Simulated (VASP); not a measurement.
# Ge30Bi (a cell with a defect) in VASP: single point with PBEsol

Aim: the single point of Ge30Bi (a cell with a defect) with PBEsol.

All numbers are computed with VASP 6.6.1; they aren't measurements. Logs are shortened: lines on timing, memory, paths and dates and some standing lists are left out, and cuts for length are marked.

### 1 The cell of the first run

The cell holds a defect, 31 atoms: a = 9.824 Å, b = 9.824 Å, c = 9.824 Å, α = 109.47°, β = 109.47°, γ = 109.47°.

### 2 Single point, PBEsol, collinear spin

Input file INCAR:

```
SYSTEM = Ge30Bi
ALGO = Normal
EDIFF = 1E-6
ENCUT = 410
GGA = PS
GGA_COMPAT = .False.
ISIF = 2
ISMEAR = -1
ISPIN = 2
LASPH = .True.
LCHARG = .False.
LORBIT = 11
LREAL = Auto
LWAVE = .False.
MAGMOM = -0.01 0.01 0.03 0.02 0.01 0 0.02 -0.01 0 0.03 0.02 0.01 0.01 0.01 0.02 0.01 0.01 0.11 -0.01 0 -0.02 0.11 0.01 0 0.01 0.02 0.01 0 0.02 0.01 0.01
NBANDS = 242
NELM = 200
NUPDOWN = 1.0
PREC = Accurate
SIGMA = 0.01
```

Input file KPOINTS:

```
Automatic mesh
0
Gamma
  1 1 1
  0.25 0.25 0.25
```

Input file POSCAR:

```
Ge30Bi
1.0
   -5.6721686400      5.6721686400      5.6721686400
    5.6721686400     -5.6721686400      5.6721686400
    5.6721686400      5.6721686400     -5.6721686400
Ge Bi
30 1
Direct
   -0.0051355700     -0.0028088500     -0.0039985600
    0.0007523500      0.2510634400      0.7532200700
   -0.0020562600      0.4961862000      0.4939097100
   -0.0011507800      0.7414385600      0.2466868700
    0.2473773000     -0.0027520200      0.7479205300
    0.2449157200      0.2509668800      0.4964298800
    0.2455608100      0.7414565200     -0.0000352000
    0.4969562300      0.0037208900      0.4980812500
    0.4952876600      0.2509864200      0.2460539400
    0.4927834200      0.4961974000     -0.0009190300
    0.4943981000      0.7459654500      0.7520124400
    0.7467902600     -0.0027540600      0.2485115100
    0.7520609000      0.2510421700      0.0018717700
    0.7468473100      0.4973878800      0.7479790400
    0.7508994100      0.7459799800      0.4955381300
   -0.0042008200     -0.0027910600      0.7458391400
   -0.0040308200      0.2485722900      0.4994682700
    0.0153663500      0.4925924700      0.2465430400
   -0.0019844700      0.7462051200     -0.0008564500
    0.2446472000     -0.0032525100      0.4949892600
    0.2418825400      0.2507590100      0.2430353900
    0.2454290200      0.4926357600      0.0165146000
    0.2442962300      0.7449038000      0.7491577800
    0.4938575300     -0.0032378800      0.2457746200
    0.4983216300      0.2485765200     -0.0028987500
    0.4963175100      0.4968813700      0.7496598300
    0.7446939400     -0.0028069600     -0.0030779300
    0.7480715300      0.2473648300      0.7492047400
    0.7485286700      0.4968877500      0.4974517900
    0.7480436000      0.7449020800      0.2454294800
    0.4341580900      0.6843465700      0.4352762300
```

Potentials or basis: VASP PAW PBE potentials, release 64 (Ge_d, Bi_d).

On the command line:

```console
cat potpaw_PBE.64/Ge_d/POTCAR potpaw_PBE.64/Bi_d/POTCAR > POTCAR
mpirun -np 1 vasp_std > vasp.out
```

OUTCAR:

```text
SYSTEM = Ge30Bi
   EDIFF = 1E-6
   ENCUT = 410
   GGA = PS
   ISIF = 2
   ISMEAR = -1
   ISPIN = 2
   LASPH = .True.
   LORBIT = 11
   LREAL = Auto
   NELM = 200
   NUPDOWN = 1.0
   PREC = Accurate

 ion  position               nearest neighbor table
   1  0.995  0.997  0.996-  21 2.45  27 2.46  16 2.46  19 2.49
   2  0.001  0.251  0.753-  16 2.45  28 2.46  22 2.46  17 2.47
   3  0.998  0.496  0.494-  17 2.45  23 2.46  29 2.46  18 2.48
   4  0.999  0.741  0.247-  19 2.45  20 2.46  30 2.47  18 2.50
   5  0.247  0.997  0.748-  25 2.46  16 2.46  23 2.47  20 2.47
   6  0.245  0.251  0.496-  17 2.45  26 2.46  21 2.48  20 2.49
[... 12 lines left out ...]
  19  0.998  0.746  0.999-   7 2.45   4 2.45  14 2.46   1 2.49
  20  0.245  0.997  0.495-   8 2.45   4 2.46   5 2.47   6 2.49
  21  0.242  0.251  0.243-   1 2.45   6 2.48   9 2.48
  22  0.245  0.493  0.017-   2 2.46  10 2.48   7 2.50  31 3.37
  23  0.244  0.745  0.749-  11 2.44   3 2.46   7 2.47   5 2.47
  24  0.494  0.997  0.246-   8 2.45   7 2.46  12 2.47   9 2.49
  25  0.498  0.249  0.997-  10 2.45   9 2.45   5 2.46  13 2.47
  26  0.496  0.497  0.750-  11 2.45   6 2.46  10 2.46  14 2.47
  27  0.745  0.997  0.997-  11 2.45  13 2.45   1 2.46  12 2.46
  28  0.748  0.247  0.749-   8 2.44   2 2.46  13 2.46  14 2.46
  29  0.749  0.497  0.497-  15 2.45   9 2.46   3 2.46  14 2.47
  30  0.748  0.745  0.245-  15 2.44  10 2.46   4 2.47  12 2.47
  31  0.434  0.684  0.435-  15 2.77  11 2.77   8 2.79  22 3.37  18 3.37

  LATTYP: Found a body centered cubic cell.
 ALAT       =    11.3443372800

  Lattice vectors:

 A1 = (  -5.6721686400,   5.6721686400,   5.6721686400)
 A2 = (   5.6721686400,  -5.6721686400,   5.6721686400)
 A3 = (   5.6721686400,   5.6721686400,  -5.6721686400)

Analysis of symmetry for initial positions (statically):
=====================================================================
 Subroutine PRICEL returns:
 Original cell was already a primitive cell.

 Routine SETGRP: Setting up the symmetry group for a
 body centered cubic supercell.

 Subroutine GETGRP returns: Found  1 space group operations
 (whereof  1 operations were pure point group operations)
 out of a pool of 48 trial point group operations.

The static configuration has the point symmetry C_1 .

Analysis of symmetry for dynamics (positions and initial velocities):
=====================================================================
 Subroutine PRICEL returns:
 Original cell was already a primitive cell.

 Routine SETGRP: Setting up the symmetry group for a
 body centered cubic supercell.

 Subroutine GETGRP returns: Found  1 space group operations
 (whereof  1 operations were pure point group operations)
 out of a pool of 48 trial point group operations.

The dynamic configuration has the point symmetry C_1 .

Analysis of structural, dynamic, and magnetic symmetry:
=====================================================================
 Subroutine PRICEL returns:
 Original cell was already a primitive cell.

 Routine SETGRP: Setting up the symmetry group for a
 body centered cubic supercell.

 Subroutine GETGRP returns: Found  1 space group operations
 (whereof  1 operations were pure point group operations)
 out of a pool of 48 trial point group operations.

The overall configuration has the point symmetry C_1 .

 Subroutine INISYM returns: Found  1 space group operations
 (whereof  1 operations are pure point group operations),
 and found     1 'primitive' translations

----------------------------------------------------------------------------------------

                                     Primitive cell

  volume of cell :     729.9740

  direct lattice vectors                    reciprocal lattice vectors
    -5.672168640  5.672168640  5.672168640     0.000000000  0.088149706  0.088149706
     5.672168640 -5.672168640  5.672168640     0.088149706  0.000000000  0.088149706
     5.672168640  5.672168640 -5.672168640     0.088149706  0.088149706  0.000000000

  length of vectors
     9.824484274  9.824484274  9.824484274     0.124662510  0.124662510  0.124662510

  position of ions in fractional coordinates (direct lattice)
     0.994864430  0.997191150  0.996001440
     0.000752350  0.251063440  0.753220070
     0.997943740  0.496186200  0.493909710
[... 95 lines left out ...]
   dimension x,y,z NGX =    70 NGY =   70 NGZ =   70
   dimension x,y,z NGXF=   140 NGYF=  140 NGZF=  140
   ions per type =              30   1
   NGX,Y,Z   is equivalent  to a cutoff of  11.85, 11.85, 11.85 a.u.
   NGXF,Y,Z  is equivalent  to a cutoff of  23.69, 23.69, 23.69 a.u.
 SYSTEM =  Ge30Bi
   PREC   = accura    normal or accurate (medium, high low for compatibility)
   ISTART =      0    job   : 0-new  1-cont  2-samecut
   ICHARG =      2    charge: 1-file 2-atom 10-const
   ISPIN  =      2    spin polarized calculation?
   LNONCOLLINEAR =      F non collinear calculations
   LSORBIT =      F    spin-orbit coupling
   LASPH  =      T    aspherical Exc in radial PAW
   ENCUT  =  410.0 eV  30.13 Ry    5.49 a.u.  16.22 16.22 16.22*2*pi/ulx,y,z
   NELM   =    200;   NELMIN=  2; NELMDL= -5     # of ELM steps
   EDIFF  = 0.1E-05   stopping-criterion for ELM
   LREAL  =      T    real-space projection
   EDIFFG = 0.1E-04   stopping-criterion for IOM
   NSW    =      0    number of steps for IOM
   IBRION =     -1    ionic relax: 0-MD 1-quasi-New 2-CG
   NFREE  =      0    steps in history (QN), initial steepest desc. (CG)
   ISIF   =      2    stress and relaxation
   ISYM   =      2    0-nonsym 1-usesym 2-fastsym
   POTIM  = 0.5000    time-step for ionic-motion
   TEBEG  =    0.0;   TEEND  =   0.0 temperature during run
   PSTRESS=    0.0 pullay stress
   NELECT =     435.0000    total number of electrons
   NUPDOWN=       1.0000    fix difference up-down
   EMIN   =  10.00;   EMAX   =-10.00  energy-range for DOS
   EFERMI =   0.00;   METHOD = LEGACY
   ISMEAR =    -1;   SIGMA  =   0.01  broadening in eV -4-tet -1-fermi 0-gaus
   EFERMI_NEDOS =   21; number of points for ismear=-14 and -15
   IALGO  =     38    algorithm
   IMIX   =      4    mixing-type and parameters
     AMIX     =   0.40;   BMIX     =  1.00
     AMIX_MAG =   1.60;   BMIX_MAG =  1.00
  volume/ion in A,a.u.               =      23.55       158.91
  Fermi-wavevector in a.u.,A,eV,Ry     =   1.377639  2.603360 25.822353  1.897889
  Thomas-Fermi vector in A             =   2.502774
   LORBIT       =     11    0 simple, 1 ext, 2 COOP (PROOUT), +10 PAW based schemes
   GGA     = PS    functional components
   LHFCALC =     F    Hartree Fock is set to
   AEXX    =    0.0000 exact exchange contribution
   IVDW    =     0    specifies the selected vdW correction
   LEPSILON=     F    determine dielectric tensor
   LRPA    =     F    only Hartree local field effects (RPA)
 spin polarized calculation
  energy-cutoff  :      410.00
  volume of cell :      729.97
 maximum number of plane-waves:     13868
 NGX is ok and might be reduce to    64
   NGX = 33   NGY = 33   NGZ = 33

 number of electron     434.9999998 magnetization       0.9999931

 Free energy of the ion-electron system (eV)
  ---------------------------------------------------
  ext. energy  EPLUGINS =         0.00000000
  ---------------------------------------------------
  free energy    TOTEN  =      -146.63749285 eV

  energy without entropy =     -146.63662669  energy(sigma->0) =     -146.63705977

 E-fermi :   4.6207     XC(G=0): -10.0008

 val. band max:        4.6585077819   @ k =   0.2500   0.2500   0.2500
 cond. band min:       4.7566925107   @ k =   0.2500   0.2500   0.2500
 fundamental gap:      0.0981847288
 Fermi energy:         4.7076001463

 spin component 1

 k-point     1 :       0.2500    0.2500    0.2500
  band No.  band energies     occupation
      1     -20.1782      1.00000
      2     -20.1634      1.00000
      3     -20.1612      1.00000
      4     -20.1068      1.00000
      5     -20.0998      1.00000
      6     -20.0671      1.00000
[... 221 lines left out ...]
    228       6.1165      0.00000
    229       6.1199      0.00000
 Fermi energy:         4.6207166139

 spin component 2

 k-point     1 :       0.2500    0.2500    0.2500
  band No.  band energies     occupation
      1     -20.1808      1.00000
      2     -20.1712      1.00000
      3     -20.1671      1.00000
      4     -20.1083      1.00000
      5     -20.1015      1.00000
      6     -20.0671      1.00000
[... 221 lines left out ...]
    228       6.1381      0.00000
    229       6.1403      0.00000
 [bands above 229 left out]

------------------------ aborting loop because EDIFF is reached ----------------------------------------

  FORCE on cell =-STRESS in cart. coord.  units (eV):
  Direction    XX          YY          ZZ          XY          YZ          ZX
  --------------------------------------------------------------------------------------
  -------------------------------------------------------------------------------------
  Total       -1.2764432     -2.9811044     -1.2674854      1.8822988      1.8763536     -0.7982669
  in kB       -2.8015908     -6.5430520     -2.7819296      4.1313478      4.1182990     -1.7520695
  external PRESSURE =      -4.0421908 kB  Pullay stress =       0.0000000 kB

 VOLUME and BASIS-vectors are now :
 -----------------------------------------------------------------------------
  energy-cutoff  :      410.00
  volume of cell :      729.97
      direct lattice vectors                 reciprocal lattice vectors
    -5.672168640  5.672168640  5.672168640     0.000000000  0.088149706  0.088149706
     5.672168640 -5.672168640  5.672168640     0.088149706  0.000000000  0.088149706
     5.672168640  5.672168640 -5.672168640     0.088149706  0.088149706  0.000000000

 POSITION                                       TOTAL-FORCE (eV/Angst)
 -----------------------------------------------------------------------------------
      5.66269      5.63629      5.64979         0.009261     -0.002441      0.009936
      5.69220      2.85258     -2.84405         0.000323      0.002425     -0.007791
     -0.04451      5.64759      5.67342         0.000553      0.022879     -0.005614
     -0.06083      2.85933      8.47196         0.006653     -0.007119      0.023551
      8.49572     -0.01106      2.81739         0.003542     -0.000896      0.000641
      2.85016      2.78151     -0.00310         0.015886     -0.006666      0.000482
[... 23 lines left out ...]
      1.37430      1.40994      7.07612         0.008613     -0.002145     -0.011504
      3.88807      1.04985      3.87539         0.041444      0.042669      0.039551
 -----------------------------------------------------------------------------------
    total drift:                               -0.001475     -0.001842      0.005882

  FREE ENERGIE OF THE ION-ELECTRON SYSTEM (eV)
  ---------------------------------------------------
  free  energy   TOTEN  =      -146.6374928469 eV

  energy  without entropy=     -146.6366266867  energy(sigma->0) =     -146.63705977

 total charge

# of ion       s       p       d       tot
------------------------------------------
    1        1.115   1.262  10.020  12.397
    2        1.116   1.266  10.022  12.404
    3        1.118   1.260  10.022  12.401
    4        1.121   1.247  10.021  12.389
    5        1.116   1.258  10.020  12.394
    6        1.120   1.247  10.020  12.387
[... 23 lines left out ...]
   30        1.117   1.258  10.023  12.398
   31        1.550   1.370   9.918  12.838
--------------------------------------------------
tot         35.223  38.729 310.506 384.458

 magnetization (x)

# of ion       s       p       d       tot
------------------------------------------
    1       -0.001  -0.006  -0.000  -0.007
    2        0.002   0.013   0.002   0.017
    3        0.003   0.032   0.002   0.037
    4        0.002   0.017   0.002   0.021
    5        0.003   0.013   0.001   0.017
    6       -0.000   0.002   0.000   0.002
[... 23 lines left out ...]
   30        0.002   0.014   0.002   0.018
   31        0.000   0.013   0.005   0.018
--------------------------------------------------
tot          0.095   0.475   0.035   0.605
```

It took 29 min on 1 thread of Intel Xeon 8259CL, shared host; peak memory 1 GiB.

What came out:

```
Free energy                                           : -146.6375 eV
Pressure                                              : -0.4 GPa
Largest force                                         : 0.114 eV/Å
Net moment                                            : 1.00 μB per cell
Site moments                                          : Ge -0.01, +0.02, +0.04, +0.00, +0.01, +0.13, -0.00, -0.02, +0.03 (each value once); Bi +0.02 μB
Valence electrons inside the program's atomic spheres : Ge 12.40, 12.39, 12.38, 12.41, 12.30, 12.28 (each value once); Bi 12.84
```

Forces on the atoms (eV/Å):
```
Ge   0.009 -0.002  0.010
Ge   0.000  0.002 -0.008
Ge   0.001  0.023 -0.006
Ge   0.007 -0.007  0.024
Ge   0.004 -0.001  0.001
Ge   0.016 -0.007  0.000
Ge   0.025 -0.009  0.005
Ge   0.015 -0.040  0.016
Ge   0.000 -0.007  0.016
Ge  -0.005  0.023  0.000
Ge   0.010  0.012 -0.038
Ge   0.000 -0.001  0.004
Ge  -0.009  0.002  0.001
Ge   0.000  0.005  0.001
Ge  -0.038  0.012  0.011
Ge  -0.008 -0.001  0.003
Ge  -0.004 -0.006  0.011
Ge   0.061 -0.058 -0.052
Ge  -0.009  0.015 -0.009
Ge  -0.017  0.011 -0.007
Ge  -0.062  0.073 -0.061
Ge  -0.051 -0.060  0.060
Ge  -0.011 -0.001  0.007
Ge  -0.007  0.011 -0.016
Ge   0.011 -0.004 -0.004
Ge   0.001 -0.009  0.007
Ge   0.003 -0.001 -0.008
Ge   0.002 -0.008  0.003
Ge   0.009 -0.009  0.001
Ge   0.009 -0.002 -0.012
Bi   0.041  0.043  0.040
```

Stress tensor (GPa, compression positive):
```
-0.28  0.41 -0.18
 0.41 -0.65  0.41
-0.18  0.41 -0.28
```

Caveat: the k points lie up to 0.78 Å⁻¹ apart; the PAW data sets were made with another functional, which shifts forces and pressure a little; spin-orbit coupling is left out, which moves the levels of the heavy elements; the total moment is fixed, so each spin has its own Fermi level and the state may be an excited one.
